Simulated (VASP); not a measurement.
Write the native input for VASP 6.6.1 that does the following.

```
Task                   : single point
Functional             : PBE
Potentials or basis    : VASP PAW PBE potentials, release 64 (Li_sv, Sc_sv)
Cutoff                 : 520 eV
k mesh                 : 3 × 3 × 4
Occupations            : gaussian, width 0.1 eV
Spin                   : no spin polarisation
Dipole correction      : no
Further INCAR settings : ALGO = Normal; EDIFF = 1e-06; NBANDS = 30
```

The structure of Li3Sc lies in POSCAR:

```
Li3Sc
1.0
    6.2314559140      0.0000000000      0.0000000000
   -3.1157279570      5.3965991241      0.0000000000
    0.0000000000      0.0000000000      4.9326660000
Li Sc
6 2
Direct
    0.3217400000      0.1608700000      0.7500000000
    0.8391300000      0.1608700000      0.7500000000
    0.8391300000      0.6782600000      0.7500000000
    0.6782600000      0.8391300000      0.2500000000
    0.1608700000      0.8391300000      0.2500000000
    0.1608700000      0.3217400000      0.2500000000
    0.6666666700      0.3333333300      0.2500000000
    0.3333333300      0.6666666700      0.7500000000
```

One way to write it, as run:

INCAR

```
PREC = Accurate ; ENCUT = 520
EDIFF = 1E-6 ; ISMEAR = 0
SIGMA = 0.1 ; LREAL = False
LASPH = True ; NELM = 100
ALGO = Normal ; ISIF = 2
LWAVE = False ; LCHARG = True
GGA = PE ; LELF = True
LVHAR = True ; NBANDS = 30
```

KPOINTS

```
Automatic mesh
0
Gamma
  3 3 4
```

Potentials or basis: VASP PAW PBE potentials, release 64 (Li_sv, Sc_sv).

Launch:

```console
$ cat potpaw_PBE.64/Li_sv/POTCAR potpaw_PBE.64/Sc_sv/POTCAR > POTCAR
$ mpirun -np 1 vasp_std > vasp.out
```

It gave:

| Item | Value |
| --- | --- |
| Largest force | 0.009 eV/Å |
| Band gap on the k mesh | zero (bands 20 and 21 overlap by 0.28 eV) |

Caveat: the k points lie up to 0.39 Å⁻¹ apart.

It took 86 s on 1 thread of Oxide Virtual Turin-like Processor, on a shared host, peak memory 0.25 GiB.
